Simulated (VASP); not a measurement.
A run of VASP 6.6.1 is set up as follows.

Contents of INCAR:

```
SYSTEM = Ga
ALGO = Fast
EDIFF = 1E-6
ENCUT = 520
GGA = PS
ISIF = 2
ISMEAR = 0
LASPH = .TRUE.
LCHARG = .TRUE.
LELF = .TRUE.
LREAL = .FALSE.
LVHAR = .TRUE.
LWAVE = .FALSE.
NBANDS = 20
NELM = 100
PREC = Accurate
SIGMA = 0.15
```

Contents of KPOINTS:

```
k-points
0
G
  18 18 16
  0 0 0
```

POSCAR

```
Ga
1.0
    1.4500000000     -4.0650000000      0.0108750000
    1.4500000000      4.0650000000      0.0108750000
    0.0237750000      0.0000000000      3.1700000000
Ga
2
Direct
    0.8670000000      0.1330000000      0.2500000000
    0.1330000000      0.8670000000      0.7500000000
```

Potentials or basis: VASP PAW PBE potentials, release 64 (Ga_d).

Run with:

```bash
$ cat potpaw_PBE.64/Ga_d/POTCAR > POTCAR
$ mpirun -np 1 vasp_std > vasp.out
```

Problem. What does it give for the pressure?

Solution. -1.9 GPa.

Problem. Predict the largest force.

Solution. 0.198 eV/Å.

Problem. Predict the band gap on the k mesh.

Solution. Zero (bands 13 and 14 overlap by 9.37 eV).

Stress tensor (GPa, compression positive):
```
-3.86  0.00  0.09
 0.00 -1.34  0.00
 0.09  0.00 -0.49
```

Caveat: the cell differs from its parent crystal (strain +0.0150 x Voigt [0, 0, 0, 0, 1, 0]); the PAW data sets were made with another functional, which shifts forces and pressure a little.

Time and hardware: the PBEsol single point behind this (2 atoms in its input) took 13 min (wall time) on one MPI rank of Intel Xeon Platinum 8259CL (Skylake/Cascade Lake). The host was shared with other jobs, which can slow a run.
